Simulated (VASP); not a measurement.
# AlAs (F-43m) in VASP: a series of runs

Aim: see how the results for AlAs move with the level of theory and the settings. Levels: revPBE+D3(BJ), PBE+D3(BJ). Tasks: single point.

Program: VASP 6.6.1. These are calculated values, not measurements. Logs are shortened: lines on timing, memory, paths and dates and some standing lists are left out, and cuts for length are marked.

### 1 The cell of the first run

The structure is cubic, space group F-43m (No. 216). Conventional cell: a = 5.635 Å, b = 5.635 Å, c = 5.635 Å, α = 90.00°, β = 90.00°, γ = 90.00°. Within 3.2 Å of Al (site symmetry -43m) lie 4 As at 2.44 Å. As (site symmetry -43m) has 4 Al at 2.44 Å within 3.2 Å.

### 2 Single point, revPBE+D3(BJ)

Contents of INCAR:

```
SYSTEM = AlAs
ALGO = Normal
EDIFF = 1E-6
ENCUT = 500
GGA = RE
GGA_COMPAT = .FALSE.
ISIF = 2
ISMEAR = 0
IVDW = 12
LASPH = .TRUE.
LCHARG = .FALSE.
LREAL = .FALSE.
LWAVE = .FALSE.
NBANDS = 11
NELM = 120
PREC = Accurate
SIGMA = 0.01
```

Contents of KPOINTS:

```
k-points
0
G
  6 6 6
  0 0 0
```

Contents of POSCAR:

```
AlAs
1.0
    0.0000000000      2.8176550816      2.8176550816
    2.8176550816      0.0000000000      2.8176550816
    2.8176550816      2.8176550816      0.0000000000
Al As
1 1
Direct
    0.0000000000      0.0000000000      0.0000000000
    0.7500000000      0.7500000000      0.7500000000
```

Potentials or basis: VASP PAW PBE potentials, release 64 (Al, As).

Command:

```sh
cat potpaw_PBE.64/Al/POTCAR potpaw_PBE.64/As/POTCAR > POTCAR
mpirun -np 1 vasp_std > vasp.out
```

OUTCAR:

```text
SYSTEM = AlAs
   EDIFF = 1E-6
   ENCUT = 500
   GGA = RE
   ISIF = 2
   ISMEAR = 0
   IVDW = 12
   LASPH = .TRUE.
   LREAL = .FALSE.
   NELM = 120
   PREC = Accurate
 IVDW          = 12

 ion  position               nearest neighbor table
   1  0.000  0.000  0.000-   2 2.44   2 2.44   2 2.44   2 2.44
   2  0.750  0.750  0.750-   1 2.44   1 2.44   1 2.44   1 2.44

  LATTYP: Found a face centered cubic cell.
 ALAT       =     5.6353101632

  Lattice vectors:

 A1 = (   0.0000000000,   2.8176550816,   2.8176550816)
 A2 = (   2.8176550816,   0.0000000000,   2.8176550816)
 A3 = (   2.8176550816,   2.8176550816,   0.0000000000)

Analysis of symmetry for initial positions (statically):
=====================================================================
 Subroutine PRICEL returns:
 Original cell was already a primitive cell.

 Routine SETGRP: Setting up the symmetry group for a
 face centered cubic supercell.

 Subroutine GETGRP returns: Found 24 space group operations
 (whereof 24 operations were pure point group operations)
 out of a pool of 48 trial point group operations.

The static configuration has the point symmetry T_d .

Analysis of symmetry for dynamics (positions and initial velocities):
=====================================================================
 Subroutine PRICEL returns:
 Original cell was already a primitive cell.

 Routine SETGRP: Setting up the symmetry group for a
 face centered cubic supercell.

 Subroutine GETGRP returns: Found 24 space group operations
 (whereof 24 operations were pure point group operations)
 out of a pool of 48 trial point group operations.

The dynamic configuration has the point symmetry T_d .

 Subroutine INISYM returns: Found 24 space group operations
 (whereof 24 operations are pure point group operations),
 and found     1 'primitive' translations

----------------------------------------------------------------------------------------

                                     Primitive cell

  volume of cell :      44.7397

  direct lattice vectors                    reciprocal lattice vectors
     0.000000000  2.817655082  2.817655082    -0.177452522  0.177452522  0.177452522
     2.817655082  0.000000000  2.817655082     0.177452522 -0.177452522  0.177452522
     2.817655082  2.817655082  0.000000000     0.177452522  0.177452522 -0.177452522

  length of vectors
     3.984766030  3.984766030  3.984766030     0.307356784  0.307356784  0.307356784
[... 78 lines left out ...]
   ISIF   =      2    stress and relaxation
   ISYM   =      2    0-nonsym 1-usesym 2-fastsym
   POTIM  = 0.5000    time-step for ionic-motion
   TEBEG  =    0.0;   TEEND  =   0.0 temperature during run
   PSTRESS=    0.0 pullay stress
   NELECT =       8.0000    total number of electrons
   NUPDOWN=      -1.0000    fix difference up-down
   EMIN   =  10.00;   EMAX   =-10.00  energy-range for DOS
   EFERMI =   0.00;   METHOD = LEGACY
   ISMEAR =     0;   SIGMA  =   0.01  broadening in eV -4-tet -1-fermi 0-gaus
   EFERMI_NEDOS =   21; number of points for ismear=-14 and -15
   IALGO  =     38    algorithm
   IMIX   =      4    mixing-type and parameters
     AMIX     =   0.40;   BMIX     =  1.00
     AMIX_MAG =   1.60;   BMIX_MAG =  1.00
  volume/ion in A,a.u.               =      22.37       150.96
  Fermi-wavevector in a.u.,A,eV,Ry     =   0.922303  1.742900 11.573701  0.850643
  Thomas-Fermi vector in A             =   2.047815
   LORBIT       =      0    0 simple, 1 ext, 2 COOP (PROOUT), +10 PAW based schemes
   GGA     = RE    functional components
   LHFCALC =     F    Hartree Fock is set to
   AEXX    =    0.0000 exact exchange contribution
   IVDW    =    12    specifies the selected vdW correction
   LEPSILON=     F    determine dielectric tensor
   LRPA    =     F    only Hartree local field effects (RPA)
 non-spin polarized calculation
 Gauss-broadening in eV      SIGMA  =   0.01
  energy-cutoff  :      500.00
  volume of cell :       44.74
 maximum number of plane-waves:      1158
 NGX is ok and might be reduce to    30

 number of electron       8.0000001 magnetization

 Free energy of the ion-electron system (eV)
  ---------------------------------------------------
  ext. energy  EPLUGINS =         0.00000000
  ---------------------------------------------------
  free energy    TOTEN  =        -8.85098282 eV

  energy without entropy =       -8.85098282  energy(sigma->0) =       -8.85098282

 E-fermi :   4.1239     XC(G=0):  -9.0063

 val. band max:        4.0739595943   @ k =   0.0000   0.0000   0.0000
 cond. band min:       5.5368892143   @ k =   0.5000   0.5000   0.0000
 fundamental gap:      1.4629296200
 Fermi energy:         4.1239095033

 k-point     1 :       0.0000    0.0000    0.0000
  band No.  band energies     occupation
      1      -7.8404      2.00000
      2       4.0740      2.00000
      3       4.0740      2.00000
      4       4.0740      2.00000
      5       6.3437      0.00000
      6       8.4051      0.00000
      7       8.4051      0.00000
      8       8.4051      0.00000
      9      13.0902      0.00000
     10      13.0902      0.00000
     11      13.1726      0.00000
[... 197 lines left out ...]
 k-point    16 :      -0.3333    0.5000    0.1667
  band No.  band energies     occupation
      1      -5.7980      2.00000
      2      -1.1378      2.00000
      3       1.1058      2.00000
      4       1.3548      2.00000
      5       7.2870      0.00000
      6       8.2605      0.00000
      7      11.2968      0.00000
      8      12.0064      0.00000
      9      14.8097      0.00000
     10      16.4885      0.00000
     11      16.7819      0.00000

------------------------ aborting loop because EDIFF is reached ----------------------------------------

 Edisp (eV)   -1.24213

 E8    (eV) :    -0.8719

  FORCE on cell =-STRESS in cart. coord.  units (eV):
  Direction    XX          YY          ZZ          XY          YZ          ZX
  --------------------------------------------------------------------------------------
  -------------------------------------------------------------------------------------
  Total       0.03623     0.03623     0.03623     0.00000     0.00000     0.00000
  in kB       1.29738     1.29738     1.29738     0.00000     0.00000     0.00000
  external pressure =        1.30 kB  Pullay stress =        0.00 kB

 VOLUME and BASIS-vectors are now :
 -----------------------------------------------------------------------------
  energy-cutoff  :      500.00
  volume of cell :       44.74
      direct lattice vectors                 reciprocal lattice vectors
     0.000000000  2.817655082  2.817655082    -0.177452522  0.177452522  0.177452522
     2.817655082  0.000000000  2.817655082     0.177452522 -0.177452522  0.177452522
     2.817655082  2.817655082  0.000000000     0.177452522  0.177452522 -0.177452522

 POSITION                                       TOTAL-FORCE (eV/Angst)
 -----------------------------------------------------------------------------------
      0.00000      0.00000      0.00000         0.000000      0.000000      0.000000
      4.22648      4.22648      4.22648        -0.000000     -0.000000     -0.000000
 -----------------------------------------------------------------------------------
    total drift:                               -0.000000     -0.000000     -0.000000

  FREE ENERGIE OF THE ION-ELECTRON SYSTEM (eV)
  ---------------------------------------------------
  free  energy   TOTEN  =       -10.0931172139 eV

  energy  without entropy=      -10.0931172139  energy(sigma->0) =      -10.09311721
```

OSZICAR:

```text
N       E                     dE             d eps       ncg     rms          rms(c)
DAV:   1     0.146295095920E+02    0.14630E+02   -0.29216E+03   352   0.525E+02
DAV:   2    -0.801200662612E+01   -0.22642E+02   -0.21466E+02   496   0.871E+01
DAV:   3    -0.903696092455E+01   -0.10250E+01   -0.10231E+01   445   0.179E+01
DAV:   4    -0.904441787950E+01   -0.74570E-02   -0.74560E-02   403   0.184E+00
DAV:   5    -0.904455652962E+01   -0.13865E-03   -0.13865E-03   423   0.249E-01    0.349E+00
DAV:   6    -0.887347623486E+01    0.17108E+00   -0.30577E-01   391   0.204E+00    0.203E+00
DAV:   7    -0.884770689123E+01    0.25769E-01   -0.17042E-01   405   0.167E+00    0.708E-01
DAV:   8    -0.885048174399E+01   -0.27749E-02   -0.12347E-02   391   0.545E-01    0.124E-01
DAV:   9    -0.885072506778E+01   -0.24332E-03   -0.39090E-04   459   0.117E-01    0.754E-02
DAV:  10    -0.885097705424E+01   -0.25199E-03   -0.43858E-04   393   0.112E-01    0.141E-02
DAV:  11    -0.885098248647E+01   -0.54322E-05   -0.38539E-05   426   0.261E-02    0.990E-03
DAV:  12    -0.885098281615E+01   -0.32969E-06   -0.38371E-06   388   0.107E-02
   1 F= -.10093117E+02 E0= -.10093117E+02  d E =-.114399E-14
```

Run time: 19 s. Hardware: 1 thread of Intel Xeon 8259CL, shared host; peak memory 0.17 GiB.

Results:

```
Free energy                : -10.0931 eV
Pressure                   : 0.1 GPa
Band gap on the k mesh     : 1.46 eV (least direct gap 2.27 eV)
Dispersion energy per atom : -0.621 eV
```

Caveat: the PAW data sets were made with another functional, which shifts forces and pressure a little.

(Part 1 of 2 ends here.)
